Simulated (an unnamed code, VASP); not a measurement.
**One calculation of SnO, two programs**

```
Sn O
1.0
     3.80200    0.00000    0.00000
     0.00000    3.80200    0.00000
     0.00000    0.00000    4.83600
Sn O
2 2
Direct
  0.00000 0.49438 0.23582
  0.50000 0.99438 0.75882
  0.00000 0.00000 0.00000
  0.50000 0.50000 0.00000
```

Change from the starting cell: all Sn atoms moved +0.025 Å, as atom 1 towards its neighbour atom 3 (O) at 2.224 Å.

Alike in both runs: task single point; functional PBE; k mesh 12 × 12 × 10; occupations gaussian, width 0.15 eV; no spin polarisation.

|  | VASP | unnamed code |
| --- | --- | --- |
| version | VASP 6.6.1 | unnamed code |
| potentials or method | VASP PAW PBE potentials, release 64 (Sn_d, O) | scalar-relativistic, plane waves, PAW |
| plane-wave cutoff (eV) | 520 | 420 |
| valence electrons in the cell | 40 | 40 |

```tsv
	VASP	unnamed code	unnamed code less VASP
gap on the k mesh at the Fermi level (eV)	none	none	-
pressure (GPa)	4.5	4.2	-0.25
traceless stress, the component that is largest in VASP (GPa)	-0.80	-0.83	-0.024
rms of the force components (eV/Å)	0.196	0.163	-0.0327
```

Atom by atom the forces differ by 0.035 eV/Å (rms over components). A gap of «none» marks a metal or a gap that the smearing closes.

Run times:

- unnamed code: 51 s of wall time on 1 thread of an Intel Xeon Platinum 8375C (Ice Lake), started by `dft run input.yaml --threads 1 --pin off --max-ram 2560MiB --backend cpu --events-out ev --progress --plain --runs-dir out`.

Each run was timed once on a host shared with other jobs, which can slow it. A run may also have computed things that aren't shown. The unnamed code was a development build. These times show the scale of the cost.
